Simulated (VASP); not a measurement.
# W (Im-3m) in VASP: a series of runs

The runs below take W through single point, with PBE.

Everything below comes from runs of VASP 6.6.1. Logs are shortened: lines on timing, memory, paths and dates and some standing lists are left out, and cuts for length are marked.

### Step 1. The cell of the first run

Symmetry: Im-3m, No. 229, cubic system. The conventional cell has a = 3.119 Å, b = 3.119 Å, c = 3.119 Å, α = 90.00°, β = 90.00°, γ = 90.00°. W (site symmetry m-3m) has 14 W at 2.70 to 3.12 Å within 3.6 Å.

### Step 2. Single point, PBE (15.16 Å³/atom)

File INCAR:

```
ALGO = Normal
EDIFF = 1E-6
ENCUT = 500
GGA = PE
GGA_COMPAT = F
ISIF = 2
ISMEAR = 1
LASPH = T
LCHARG = T
LELF = T
LREAL = F
LVHAR = T
LWAVE = F
NBANDS = 13
NELM = 120
PREC = Accurate
SIGMA = 0.2
```

File KPOINTS:

```
k-points
0
Gamma
  18 18 18
```

File POSCAR:

```
W
1.0
   -1.5592832958      1.5592832958      1.5592832958
    1.5592832958     -1.5592832958      1.5592832958
    1.5592832958      1.5592832958     -1.5592832958
W
1
Direct
    0.0000000000      0.0000000000      0.0000000000
```

Potentials or basis: VASP PAW PBE potentials, release 64 (W_sv).

Run with:

```bash
$ cat potpaw_PBE.64/W_sv/POTCAR > POTCAR
$ mpirun -np 1 vasp_std > vasp.out
```

OUTCAR:

```text
EDIFF = 1E-6
   ENCUT = 500
   GGA = PE
   ISIF = 2
   ISMEAR = 1
   LASPH = T
   LREAL = F
   NELM = 120
   PREC = Accurate

 ion  position               nearest neighbor table
   1  0.000  0.000  0.000-

  LATTYP: Found a body centered cubic cell.
 ALAT       =     3.1185665916

  Lattice vectors:

 A1 = (  -1.5592832958,   1.5592832958,   1.5592832958)
 A2 = (   1.5592832958,  -1.5592832958,   1.5592832958)
 A3 = (   1.5592832958,   1.5592832958,  -1.5592832958)

Analysis of symmetry for initial positions (statically):
=====================================================================
 Subroutine PRICEL returns:
 Original cell was already a primitive cell.

 Routine SETGRP: Setting up the symmetry group for a
 body centered cubic supercell.

 Subroutine GETGRP returns: Found 48 space group operations
 (whereof 48 operations were pure point group operations)
 out of a pool of 48 trial point group operations.

The static configuration has the point symmetry O_h .

Analysis of symmetry for dynamics (positions and initial velocities):
=====================================================================
 Subroutine PRICEL returns:
 Original cell was already a primitive cell.

 Routine SETGRP: Setting up the symmetry group for a
 body centered cubic supercell.

 Subroutine GETGRP returns: Found 48 space group operations
 (whereof 48 operations were pure point group operations)
 out of a pool of 48 trial point group operations.

The dynamic configuration has the point symmetry O_h .

 Subroutine INISYM returns: Found 48 space group operations
 (whereof 48 operations are pure point group operations),
 and found     1 'primitive' translations

----------------------------------------------------------------------------------------

                                     Primitive cell

  volume of cell :      15.1647

  direct lattice vectors                    reciprocal lattice vectors
    -1.559283296  1.559283296  1.559283296     0.000000000  0.320660140  0.320660140
     1.559283296 -1.559283296  1.559283296     0.320660140  0.000000000  0.320660140
     1.559283296  1.559283296 -1.559283296     0.320660140  0.320660140  0.000000000

  length of vectors
     2.700757892  2.700757892  2.700757892     0.453481919  0.453481919  0.453481919

  position of ions in fractional coordinates (direct lattice)
     0.000000000  0.000000000  0.000000000

  ion indices of the primitive-cell ions
   primitive index   ion index
                 1           1

----------------------------------------------------------------------------------------

 KPOINTS: k-points

Automatic generation of k-mesh.
 Grid dimensions read from file:
 generate k-points for:   18   18   18

 Generating k-lattice:

  Cartesian coordinates                     Fractional coordinates (reciprocal lattice)
     0.000000000  0.017814452  0.017814452     0.055555556  0.000000000  0.000000000
     0.017814452  0.000000000  0.017814452     0.000000000  0.055555556  0.000000000
     0.017814452  0.017814452  0.000000000     0.000000000  0.000000000  0.055555556

  Length of vectors
     0.025193440  0.025193440  0.025193440

  Shift w.r.t. Gamma in fractional coordinates (k-lattice)
     0.000000000  0.000000000  0.000000000

 Subroutine IBZKPT returns following result:
 ===========================================

 Found    195 irreducible k-points:

 Following reciprocal coordinates:
            Coordinates               Weight
  0.000000  0.000000  0.000000      1.000000
  0.055556  0.000000  0.000000     12.000000
  0.111111  0.000000  0.000000     12.000000
  0.166667  0.000000  0.000000     12.000000
  0.222222  0.000000  0.000000     12.000000
  0.277778  0.000000  0.000000     12.000000
[... 16 lines left out ...]
  0.333333  0.111111  0.000000     48.000000
  0.388889  0.111111  0.000000     48.000000
 [... further k-points ...]
   k-points           NKPTS =    195   k-points in BZ     NKDIM =    195   number of bands    NBANDS=     13
   number of dos      NEDOS =    301   number of ions     NIONS =      1
   total plane-waves  NPLWV =   8000
   dimension x,y,z NGX =    20 NGY =   20 NGZ =   20
   dimension x,y,z NGXF=    40 NGYF=   40 NGZF=   40
   ions per type =               1
   NGX,Y,Z   is equivalent  to a cutoff of  12.31, 12.31, 12.31 a.u.
   NGXF,Y,Z  is equivalent  to a cutoff of  24.62, 24.62, 24.62 a.u.
 SYSTEM =  unknown system
   PREC   = accura    normal or accurate (medium, high low for compatibility)
   ISTART =      0    job   : 0-new  1-cont  2-samecut
   ICHARG =      2    charge: 1-file 2-atom 10-const
   ISPIN  =      1    spin polarized calculation?
   LNONCOLLINEAR =      F non collinear calculations
   LSORBIT =      F    spin-orbit coupling
   LASPH  =      T    aspherical Exc in radial PAW
   ENCUT  =  500.0 eV  36.75 Ry    6.06 a.u.   4.92  4.92  4.92*2*pi/ulx,y,z
   NELM   =    120;   NELMIN=  2; NELMDL= -5     # of ELM steps
   EDIFF  = 0.1E-05   stopping-criterion for ELM
   LREAL  =      F    real-space projection
   EDIFFG = 0.1E-04   stopping-criterion for IOM
   NSW    =      0    number of steps for IOM
   IBRION =     -1    ionic relax: 0-MD 1-quasi-New 2-CG
   NFREE  =      0    steps in history (QN), initial steepest desc. (CG)
   ISIF   =      2    stress and relaxation
   ISYM   =      2    0-nonsym 1-usesym 2-fastsym
   POTIM  = 0.5000    time-step for ionic-motion
   TEBEG  =    0.0;   TEEND  =   0.0 temperature during run
   PSTRESS=    0.0 pullay stress
   NELECT =      14.0000    total number of electrons
   NUPDOWN=      -1.0000    fix difference up-down
   EMIN   =  10.00;   EMAX   =-10.00  energy-range for DOS
   EFERMI =   0.00;   METHOD = LEGACY
   ISMEAR =     1;   SIGMA  =   0.20  broadening in eV -4-tet -1-fermi 0-gaus
   EFERMI_NEDOS =   21; number of points for ismear=-14 and -15
   IALGO  =     38    algorithm
   IMIX   =      4    mixing-type and parameters
     AMIX     =   0.40;   BMIX     =  1.00
     AMIX_MAG =   1.60;   BMIX_MAG =  1.00
  volume/ion in A,a.u.               =      15.16       102.34
  Fermi-wavevector in a.u.,A,eV,Ry     =   1.594064  3.012345 34.572959  2.541041
  Thomas-Fermi vector in A             =   2.692197
   LORBIT       =      0    0 simple, 1 ext, 2 COOP (PROOUT), +10 PAW based schemes
   GGA     = PE    functional components
   LHFCALC =     F    Hartree Fock is set to
   AEXX    =    0.0000 exact exchange contribution
   IVDW    =     0    specifies the selected vdW correction
   LEPSILON=     F    determine dielectric tensor
   LRPA    =     F    only Hartree local field effects (RPA)
 non-spin polarized calculation
 Methfessel and Paxton  Order N= 1 SIGMA  =   0.20
  energy-cutoff  :      500.00
  volume of cell :       15.16
 maximum number of plane-waves:       397
   NGX =  9   NGY =  9   NGZ =  9

 number of electron      14.0000002 magnetization

 Free energy of the ion-electron system (eV)
  ---------------------------------------------------
  ext. energy  EPLUGINS =         0.00000000
  ---------------------------------------------------
  free energy    TOTEN  =       -12.88390963 eV

  energy without entropy =      -12.88206272  energy(sigma->0) =      -12.88329400

 E-fermi :  12.0873     XC(G=0): -13.8938

 val. band max:       12.0785913855   @ k =  -0.1667   0.1667   0.0556
 cond. band min:      12.0884887952   @ k =  -0.2778   0.3333   0.2222
 fundamental gap:      0.0098974097
 Fermi energy:        12.0872647623

 k-point     1 :       0.0000    0.0000    0.0000
  band No.  band energies     occupation
      1     -62.0315      2.00000
      2     -25.5218      2.00000
      3     -25.5218      2.00000
      4     -25.5218      2.00000
      5       2.2163      2.00000
      6      10.7904      2.00000
      7      10.7904      2.00000
      8      10.7904      2.00000
      9      14.4639     -0.00000
     10      14.4639     -0.00000
     11      26.7116      0.00000
     12      26.7116      0.00000
     13      26.7116      0.00000

 k-point     2 :       0.0556    0.0000    0.0000
  band No.  band energies     occupation
      1     -62.0266      2.00000
      2     -25.5709      2.00000
      3     -25.5368      2.00000
      4     -25.5221      2.00000
      5       2.3749      2.00000
      6      10.6920      2.00000
      7      10.7684      2.00000
      8      10.9437      2.00000
      9      14.3015     -0.00000
     10      14.4638     -0.00000
     11      26.8512      0.00000
     12      26.9799      0.00000
     13      27.1180      0.00000

 k-point     3 :       0.1111    0.0000    0.0000
  band No.  band energies     occupation
      1     -62.0125      2.00000
      2     -25.7105      2.00000
      3     -25.5801      2.00000
      4     -25.5229      2.00000
      5       2.8313      2.00000
      6      10.4208      2.00000
      7      10.6731      2.00000
      8      11.3985      2.00001
      9      13.9580     -0.00000
     10      14.4719     -0.00000
     11      27.2068      0.00000
     12      27.7593      0.00000
     13      28.1612      0.00000
[... 305 lines left out ...]
 k-point    23 :       0.3333    0.1111    0.0000
  band No.  band energies     occupation
      1     -61.8815      2.00000
      2     -26.8176      2.00000
      3     -25.9937      2.00000
      4     -25.5960      2.00000
      5       6.0312      2.00000
      6       8.6240      2.00000
      7      10.7995      2.00000
      8      14.1516     -0.00000
      9      15.4232     -0.00000
     10      17.8191      0.00000
     11      24.6350      0.00000
     12      25.8625      0.00000
     13      30.6582      0.00000

 k-point    24 :       0.3889    0.1111    0.0000
  band No.  band energies     occupation
      1     -61.8680      2.00000
      2     -26.9190      2.00000
      3     -26.0436      2.00000
      4     -25.5979      2.00000
      5       5.9969      2.00000
      6       8.4751      2.00000
      7      11.5781      2.00188
      8      14.2465     -0.00000
      9      15.6754     -0.00000
     10      18.9331      0.00000
     11      23.6606      0.00000
     12      24.9143      0.00000
     13      29.6042      0.00000

 [... further k-points ...]

------------------------ aborting loop because EDIFF is reached ----------------------------------------

  FORCE on cell =-STRESS in cart. coord.  units (eV):
  Direction    XX          YY          ZZ          XY          YZ          ZX
  --------------------------------------------------------------------------------------
  -------------------------------------------------------------------------------------
  Total        2.1130736      2.1130736      2.1130736      0.0000000     -0.0000000      0.0000000
  in kB      223.2493132    223.2493132    223.2493132      0.0000000     -0.0000000      0.0000000
  external PRESSURE =     223.2493132 kB  Pullay stress =       0.0000000 kB

 VOLUME and BASIS-vectors are now :
 -----------------------------------------------------------------------------
  energy-cutoff  :      500.00
  volume of cell :       15.16
      direct lattice vectors                 reciprocal lattice vectors
    -1.559283296  1.559283296  1.559283296     0.000000000  0.320660140  0.320660140
     1.559283296 -1.559283296  1.559283296     0.320660140  0.000000000  0.320660140
     1.559283296  1.559283296 -1.559283296     0.320660140  0.320660140  0.000000000

 POSITION                                       TOTAL-FORCE (eV/Angst)
 -----------------------------------------------------------------------------------
      0.00000      0.00000      0.00000        -0.000000      0.000000      0.000000
 -----------------------------------------------------------------------------------
    total drift:                                0.000000     -0.000000      0.000000

  FREE ENERGIE OF THE ION-ELECTRON SYSTEM (eV)
  ---------------------------------------------------
  free  energy   TOTEN  =       -12.8839096332 eV

  energy  without entropy=      -12.8820627201  energy(sigma->0) =      -12.88329400
```

It took 28 s on 1 thread of Intel Xeon (Emerald Rapids), shared host; peak memory 0.15 GiB.

What came out:

| Item | Value |
| --- | --- |
| Free energy | -12.8839 eV |
| Pressure | 22.3 GPa |
| Band gap on the k mesh | zero (bands 7 and 8 overlap by 6.80 eV) |

Levels at points of the mesh, in eV from the Fermi level:
| k point | band 5 | band 6 | band 7 | band 8 | band 9 | band 10 |
| --- | --- | --- | --- | --- | --- | --- |
| (0.00, 0.00, 0.00) | -9.87 | -1.30 | -1.30 | -1.30 | 2.38 | 2.38 |
| (0.50, 0.00, 0.00) | -6.56 | -3.78 | 0.85 | 2.30 | 3.34 | 6.57 |
| (0.50, 0.50, 0.50) | -6.19 | -6.19 | 5.51 | 5.51 | 5.51 | 8.63 |

Caveat: the cell stands under pressure; spin-orbit coupling is left out, which moves the levels of the heavy elements.

### Step 3. Single point, PBE (17.10 Å³/atom)

This run uses another cell than the first one, of 17.10 Å³/atom.

File INCAR:

```
SYSTEM = W
PREC = Accurate
ENCUT = 500
EDIFF = 1E-6
ISMEAR = 1
SIGMA = 0.2
LREAL = .False.
LASPH = .True.
NELM = 120
ALGO = Normal
ISIF = 2
LWAVE = .False.
LCHARG = .False.
GGA = PE
NBANDS = 13
GGA_COMPAT = .False.
```

File KPOINTS:

```
regular mesh
0
Gamma
  18 18 18
  0 0 0
```

File POSCAR:

```
W
1.0
   -1.6229969249      1.6229969249      1.6229969249
    1.6229969249     -1.6229969249      1.6229969249
    1.6229969249      1.6229969249     -1.6229969249
W
1
Direct
    0.0000000000      0.0000000000      0.0000000000
```

Potentials or basis: VASP PAW PBE potentials, release 64 (W_sv).

Run with:

```bash
$ cat potpaw_PBE.64/W_sv/POTCAR > POTCAR
$ mpirun -np 1 vasp_std > vasp.out
```

Wall time 32 s (1 thread of Intel Xeon (Emerald Rapids), shared host); peak memory 0.17 GiB.

It converged, with:

```
Free energy            : -12.9033 eV
Pressure               : -15.3 GPa
Band gap on the k mesh : zero (bands 7 and 8 overlap by 5.75 eV)
```

Levels at points of the mesh, in eV from the Fermi level:
```csv
k point,band 5,band 6,band 7,band 8,band 9,band 10
"(0.00, 0.00, 0.00)",-9.21,-1.10,-1.10,-1.10,2.09,2.09
"(0.50, 0.00, 0.00)",-5.79,-3.21,0.46,1.94,2.83,5.50
"(0.50, 0.50, 0.50)",-5.25,-5.25,4.64,4.64,4.64,7.67
```

Caveat: the cell stands under tension; spin-orbit coupling is left out, which moves the levels of the heavy elements.

The gap in the log of VASP goes by the Fermi energy; the results here count the filled bands.